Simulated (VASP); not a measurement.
# InGaP2 (P-4m2) in VASP: single point with PBEsol

Aim: the single point of InGaP2 with PBEsol.

All numbers are computed with VASP 6.6.1; they aren't measurements. Logs are shortened: lines on timing, memory, paths and dates and some standing lists are left out, and cuts for length are marked.

### 1 The cell of the first run

The structure is tetragonal, space group P-4m2 (No. 115). Conventional cell: a = 3.846 Å, b = 3.846 Å, c = 5.887 Å, α = 90.00°, β = 90.00°, γ = 90.00°. Within 3.3 Å of In (site symmetry -4m2) lie 4 P at 2.50 Å. Within 3.1 Å of P (site symmetry 2mm) lie 2 Ga at 2.35 Å and 2 In at 2.50 Å. Within 3.1 Å of Ga (site symmetry -4m2) lie 4 P at 2.35 Å.

### 2 Single point, PBEsol

Contents of INCAR:

```
SYSTEM = InGaP2
  ALGO = Normal
  EDIFF = 1E-6
  ENCUT = 400
  GGA = PS
  GGA_COMPAT = .False.
  ISIF = 2
  ISMEAR = -1
  LASPH = .True.
  LCHARG = .True.
  LELF = .True.
  LREAL = .False.
  LVHAR = .True.
  LWAVE = .False.
  NBANDS = 26
  NELM = 120
  PREC = Accurate
  SIGMA = 0.05
```

Contents of KPOINTS:

```
k-points
0
Gamma
  6 6 4
  0 0 0
```

Contents of POSCAR:

```
InGaP2
1.0
    2.7192440000      2.7192440000      0.0000000000
   -2.7192440000      2.7192440000      0.0000000000
    0.0000000000      0.0000000000      5.8866359358
In P Ga
1 2 1
Direct
    0.0000000000      0.0000000000      0.0165110000
    0.5000000000      0.0000000000      0.2878070000
    0.0000000000      0.5000000000      0.7452160000
    0.5000000000      0.5000000000      0.5165090000
```

Potentials or basis: VASP PAW PBE potentials, release 64 (In_d, P, Ga_d).

Launch:

```console
cat potpaw_PBE.64/In_d/POTCAR potpaw_PBE.64/P/POTCAR potpaw_PBE.64/Ga_d/POTCAR > POTCAR
mpirun -np 1 vasp_std > vasp.out
```

OUTCAR:

```text
SYSTEM = InGaP2
   EDIFF = 1E-6
   ENCUT = 400
   GGA = PS
   ISIF = 2
   ISMEAR = -1
   LASPH = .True.
   LREAL = .False.
   NELM = 120
   PREC = Accurate

 ion  position               nearest neighbor table
   1  0.000  0.000  0.017-   3 2.50   3 2.50   2 2.50   2 2.50
   2  0.500  0.000  0.288-   4 2.35   4 2.35   1 2.50   1 2.50
   3  0.000  0.500  0.745-   4 2.35   4 2.35   1 2.50   1 2.50
   4  0.500  0.500  0.517-   2 2.35   2 2.35   3 2.35   3 2.35

  LATTYP: Found a simple tetragonal cell.
 ALAT       =     3.8455917442
 C/A-ratio  =     1.5307490569

  Lattice vectors:

 A1 = (   2.7192440000,   2.7192440000,   0.0000000000)
 A2 = (  -2.7192440000,   2.7192440000,   0.0000000000)
 A3 = (   0.0000000000,   0.0000000000,   5.8866359358)

Analysis of symmetry for initial positions (statically):
=====================================================================
 Subroutine PRICEL returns:
 Original cell was already a primitive cell.

 Routine SETGRP: Setting up the symmetry group for a
 simple tetragonal supercell.

 Subroutine GETGRP returns: Found  8 space group operations
 (whereof  4 operations were pure point group operations)
 out of a pool of 16 trial point group operations.

The static configuration has the point symmetry C_2v.
 The point group associated with its full space group is D_2d.

Analysis of symmetry for dynamics (positions and initial velocities):
=====================================================================
 Subroutine PRICEL returns:
 Original cell was already a primitive cell.

 Routine SETGRP: Setting up the symmetry group for a
 simple tetragonal supercell.

 Subroutine GETGRP returns: Found  8 space group operations
 (whereof  4 operations were pure point group operations)
 out of a pool of 16 trial point group operations.

The dynamic configuration has the point symmetry C_2v.
 The point group associated with its full space group is D_2d.

 Subroutine INISYM returns: Found  8 space group operations
 (whereof  4 operations are pure point group operations),
 and found     1 'primitive' translations

----------------------------------------------------------------------------------------

                                     Primitive cell

  volume of cell :      87.0550

  direct lattice vectors                    reciprocal lattice vectors
     2.719244000  2.719244000  0.000000000     0.183874636  0.183874636  0.000000000
    -2.719244000  2.719244000  0.000000000    -0.183874636  0.183874636  0.000000000
     0.000000000  0.000000000  5.886635936     0.000000000  0.000000000  0.169876312

  length of vectors
     3.845591744  3.845591744  5.886635936     0.260038004  0.260038004  0.169876312

  position of ions in fractional coordinates (direct lattice)
     0.000000000  0.000000000  0.016511000
     0.500000000  0.000000000  0.287807000
     0.000000000  0.500000000  0.745216000
     0.500000000  0.500000000  0.516509000

  ion indices of the primitive-cell ions
   primitive index   ion index
                 1           1
                 2           2
                 3           3
                 4           4

----------------------------------------------------------------------------------------

 KPOINTS: k-points

Automatic generation of k-mesh.
 Grid dimensions read from file:
 generate k-points for:    6    6    4

 Generating k-lattice:

  Cartesian coordinates                     Fractional coordinates (reciprocal lattice)
     0.030645773  0.030645773  0.000000000     0.166666667  0.000000000  0.000000000
    -0.030645773  0.030645773  0.000000000     0.000000000  0.166666667  0.000000000
     0.000000000  0.000000000  0.042469078     0.000000000  0.000000000  0.250000000

  Length of vectors
     0.043339667  0.043339667  0.042469078

  Shift w.r.t. Gamma in fractional coordinates (k-lattice)
     0.000000000  0.000000000  0.000000000

 Subroutine IBZKPT returns following result:
 ===========================================

 Found     30 irreducible k-points:

 Following reciprocal coordinates:
            Coordinates               Weight
  0.000000  0.000000  0.000000      1.000000
  0.166667  0.000000  0.000000      4.000000
  0.333333  0.000000  0.000000      4.000000
  0.500000  0.000000  0.000000      2.000000
  0.166667  0.166667  0.000000      4.000000
  0.333333  0.166667  0.000000      8.000000
[... 16 lines left out ...]
  0.333333  0.000000  0.500000      4.000000
  0.500000  0.000000  0.500000      2.000000
 [... further k-points ...]
   k-points           NKPTS =     30   k-points in BZ     NKDIM =     30   number of bands    NBANDS=     26
   number of dos      NEDOS =    301   number of ions     NIONS =      4
   total plane-waves  NPLWV =  31360
   dimension x,y,z NGX =    28 NGY =   28 NGZ =   40
   dimension x,y,z NGXF=    56 NGYF=   56 NGZF=   80
   ions per type =               1   2   1
   NGX,Y,Z   is equivalent  to a cutoff of  12.10, 12.10, 11.30 a.u.
   NGXF,Y,Z  is equivalent  to a cutoff of  24.21, 24.21, 22.59 a.u.
 SYSTEM =  InGaP2
   PREC   = accura    normal or accurate (medium, high low for compatibility)
   ISTART =      0    job   : 0-new  1-cont  2-samecut
   ICHARG =      2    charge: 1-file 2-atom 10-const
   ISPIN  =      1    spin polarized calculation?
   LNONCOLLINEAR =      F non collinear calculations
   LSORBIT =      F    spin-orbit coupling
   LASPH  =      T    aspherical Exc in radial PAW
   ENCUT  =  400.0 eV  29.40 Ry    5.42 a.u.   6.27  6.27  9.60*2*pi/ulx,y,z
   NELM   =    120;   NELMIN=  2; NELMDL= -5     # of ELM steps
   EDIFF  = 0.1E-05   stopping-criterion for ELM
   LREAL  =      F    real-space projection
   EDIFFG = 0.1E-04   stopping-criterion for IOM
   NSW    =      0    number of steps for IOM
   IBRION =     -1    ionic relax: 0-MD 1-quasi-New 2-CG
   NFREE  =      0    steps in history (QN), initial steepest desc. (CG)
   ISIF   =      2    stress and relaxation
   ISYM   =      2    0-nonsym 1-usesym 2-fastsym
   POTIM  = 0.5000    time-step for ionic-motion
   TEBEG  =    0.0;   TEEND  =   0.0 temperature during run
   PSTRESS=    0.0 pullay stress
   NELECT =      36.0000    total number of electrons
   NUPDOWN=      -1.0000    fix difference up-down
   EMIN   =  10.00;   EMAX   =-10.00  energy-range for DOS
   EFERMI =   0.00;   METHOD = LEGACY
   ISMEAR =    -1;   SIGMA  =   0.05  broadening in eV -4-tet -1-fermi 0-gaus
   EFERMI_NEDOS =   21; number of points for ismear=-14 and -15
   IALGO  =     38    algorithm
   IMIX   =      4    mixing-type and parameters
     AMIX     =   0.40;   BMIX     =  1.00
     AMIX_MAG =   1.60;   BMIX_MAG =  1.00
  volume/ion in A,a.u.               =      21.76       146.87
  Fermi-wavevector in a.u.,A,eV,Ry     =   1.219676  2.304853 20.240158  1.487610
  Thomas-Fermi vector in A             =   2.354920
   LORBIT       =      0    0 simple, 1 ext, 2 COOP (PROOUT), +10 PAW based schemes
   GGA     = PS    functional components
   LHFCALC =     F    Hartree Fock is set to
   AEXX    =    0.0000 exact exchange contribution
   IVDW    =     0    specifies the selected vdW correction
   LEPSILON=     F    determine dielectric tensor
   LRPA    =     F    only Hartree local field effects (RPA)
 non-spin polarized calculation
  energy-cutoff  :      400.00
  volume of cell :       87.05
 maximum number of plane-waves:      1603
 NGX is ok and might be reduce to    28

 number of electron      36.0000001 magnetization

 Free energy of the ion-electron system (eV)
  ---------------------------------------------------
  ext. energy  EPLUGINS =         0.00000000
  ---------------------------------------------------
  free energy    TOTEN  =       -18.88071343 eV

  energy without entropy =      -18.88071177  energy(sigma->0) =      -18.88071260

 E-fermi :   6.0371     XC(G=0):  -9.9270

 val. band max:        5.5242117389   @ k =   0.0000   0.0000   0.0000
 cond. band min:       6.5345109261   @ k =   0.0000   0.0000   0.0000
 fundamental gap:      1.0102991873
 Fermi energy:         6.0371486931

 k-point     1 :       0.0000    0.0000    0.0000
  band No.  band energies     occupation
      1      -9.3919      2.00000
      2      -9.2821      2.00000
      3      -9.2821      2.00000
      4      -9.2279      2.00000
      5      -9.1963      2.00000
      6      -9.0502      2.00000
[... 18 lines left out ...]
     25      13.7822      0.00000
     26      14.0293      0.00000

 k-point     2 :       0.1667    0.0000    0.0000
  band No.  band energies     occupation
      1      -9.3832      2.00000
      2      -9.2967      2.00000
      3      -9.2807      2.00000
      4      -9.2234      2.00000
      5      -9.1998      2.00000
      6      -9.0308      2.00000
[... 18 lines left out ...]
     25      13.7807      0.00000
     26      14.0358      0.00000

 k-point     3 :       0.3333    0.0000    0.0000
  band No.  band energies     occupation
      1      -9.3671      2.00000
      2      -9.3244      2.00000
      3      -9.2778      2.00000
      4      -9.2145      2.00000
      5      -9.2068      2.00000
      6      -9.0059      2.00000
[... 18 lines left out ...]
     25      12.5263      0.00000
     26      12.6919      0.00000

 k-point     4 :       0.5000    0.0000    0.0000
  band No.  band energies     occupation
      1      -9.3581      2.00000
      2      -9.3393      2.00000
      3      -9.2763      2.00000
      4      -9.2103      2.00000
      5      -9.2101      2.00000
      6      -9.0095      2.00000
[... 18 lines left out ...]
     25      11.5177      0.00000
     26      11.5449      0.00000

 k-point     5 :       0.1667    0.1667    0.0000
  band No.  band energies     occupation
      1      -9.3762      2.00000
      2      -9.3077      2.00000
      3      -9.2817      2.00000
      4      -9.2202      2.00000
      5      -9.2039      2.00000
      6      -9.0116      2.00000
[... 18 lines left out ...]
     25      12.6536      0.00000
     26      12.6930      0.00000

 k-point     6 :       0.3333    0.1667    0.0000
  band No.  band energies     occupation
      1      -9.3654      2.00000
      2      -9.3324      2.00000
      3      -9.2779      2.00000
      4      -9.2128      2.00000
      5      -9.2115      2.00000
      6      -8.9900      2.00000
[... 427 lines left out ...]
 k-point    21 :       0.0000    0.0000    0.5000
  band No.  band energies     occupation
      1      -9.3826      2.00000
      2      -9.2786      2.00000
      3      -9.2786      2.00000
      4      -9.2264      2.00000
      5      -9.1962      2.00000
      6      -9.0813      2.00000
[... 18 lines left out ...]
     25      11.7496      0.00000
     26      12.2126      0.00000

 k-point    22 :       0.1667    0.0000    0.5000
  band No.  band energies     occupation
      1      -9.3764      2.00000
      2      -9.2958      2.00000
      3      -9.2784      2.00000
      4      -9.2227      2.00000
      5      -9.2002      2.00000
      6      -9.0562      2.00000
[... 18 lines left out ...]
     25      11.3621      0.00000
     26      11.8369      0.00000

 k-point    23 :       0.3333    0.0000    0.5000
  band No.  band energies     occupation
      1      -9.3667      2.00000
      2      -9.3260      2.00000
      3      -9.2780      2.00000
      4      -9.2165      2.00000
      5      -9.2085      2.00000
      6      -9.0209      2.00000
[... 18 lines left out ...]
     25      12.4591      0.00000
     26      12.8567      0.00000

 k-point    24 :       0.5000    0.0000    0.5000
  band No.  band energies     occupation
      1      -9.3634      2.00000
      2      -9.3397      2.00000
      3      -9.2778      2.00000
      4      -9.2142      2.00000
      5      -9.2125      2.00000
      6      -9.0159      2.00000
[... 18 lines left out ...]
     25      12.8096      0.00000
     26      13.1299      0.00000

 [... further k-points ...]

------------------------ aborting loop because EDIFF is reached ----------------------------------------

  FORCE on cell =-STRESS in cart. coord.  units (eV):
  Direction    XX          YY          ZZ          XY          YZ          ZX
  --------------------------------------------------------------------------------------
  -------------------------------------------------------------------------------------
  Total        2.3927988      2.3927988     -0.0772841      0.0000000      0.0000000      0.0000000
  in kB       44.0375594     44.0375594     -1.4223526      0.0000000      0.0000000      0.0000000
  external PRESSURE =      28.8842554 kB  Pullay stress =       0.0000000 kB

 VOLUME and BASIS-vectors are now :
 -----------------------------------------------------------------------------
  energy-cutoff  :      400.00
  volume of cell :       87.05
      direct lattice vectors                 reciprocal lattice vectors
     2.719244000  2.719244000  0.000000000     0.183874636  0.183874636  0.000000000
    -2.719244000  2.719244000  0.000000000    -0.183874636  0.183874636  0.000000000
     0.000000000  0.000000000  5.886635936     0.000000000  0.000000000  0.169876312

 POSITION                                       TOTAL-FORCE (eV/Angst)
 -----------------------------------------------------------------------------------
      0.00000      0.00000      0.09719        -0.000000     -0.000000      0.000000
      1.35962      1.35962      1.69422        -0.000000     -0.000000      0.006735
     -1.35962      1.35962      4.38682        -0.000000     -0.000000     -0.006735
      0.00000      2.71924      3.04050         0.000000      0.000000      0.000000
 -----------------------------------------------------------------------------------
    total drift:                                0.000000     -0.000000      0.003068

  FREE ENERGIE OF THE ION-ELECTRON SYSTEM (eV)
  ---------------------------------------------------
  free  energy   TOTEN  =       -18.8807134287 eV

  energy  without entropy=      -18.8807117653  energy(sigma->0) =      -18.88071260
```

It took 42 s on 1 thread of Intel Xeon 8481C, shared host; peak memory 0.2 GiB.

Results:

| Quantity | Value |
| --- | --- |
| Free energy | -18.8807 eV |
| Pressure | 2.9 GPa |
| Largest force | 0.007 eV/Å |
| Band gap on the k mesh | 1.01 eV |

Forces on the atoms (eV/Å):
```
In   0.000  0.000  0.000
P    0.000  0.000  0.007
P    0.000  0.000 -0.007
Ga   0.000  0.000  0.000
```

Caveat: the PAW data sets were made with another functional, which shifts forces and pressure a little; spin-orbit coupling is left out, which moves the levels of the heavy elements.
